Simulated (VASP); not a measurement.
Input of a VASP 6.6.1 run:

INCAR

```
ALGO = Normal
EDIFF = 1E-6
ENCUT = 650
GGA = PE
GGA_COMPAT = F
ISIF = 2
ISMEAR = 0
LASPH = T
LCHARG = T
LELF = T
LREAL = F
LVHAR = T
LWAVE = F
NBANDS = 13
NELM = 120
PREC = Accurate
SIGMA = 0.1
```

The input KPOINTS:

```
k-points
0
Gamma
  2 2 2
```

Contents of POSCAR:

```
Li2O
1.0
    0.0000000000      2.3268543819      2.3268543819
    2.3268543819      0.0000000000      2.3268543819
    2.3268543819      2.3268543819      0.0000000000
Li O
2 1
Direct
    0.7592067272      0.7648843494      0.7376428509
    0.2426516263      0.2508223138      0.2771325120
   -0.0008060238     -0.0068132755     -0.0064092967
```

Potentials or basis: VASP PAW PBE potentials, release 64 (Li_sv, O).

Command:

```bash
$ cat potpaw_PBE.64/Li_sv/POTCAR potpaw_PBE.64/O/POTCAR > POTCAR
$ mpirun -np 1 vasp_std > vasp.out
```

Question: Predict the pressure.

Answer: 0.9 GPa.

Question: Estimate the largest force.

Answer: 0.465 eV/Å.

Stress tensor (GPa, compression positive):
```
0.89 0.08 0.40
0.08 0.90 0.29
0.40 0.29 1.01
```

Caveat: the k points lie up to 1.17 Å⁻¹ apart.

Time and hardware: the PBE single point behind this (3 atoms in its input) needed 6.7 s (wall time) on one MPI rank of Intel Xeon Platinum 8259CL (Skylake/Cascade Lake). The host was shared, so the time is rough.
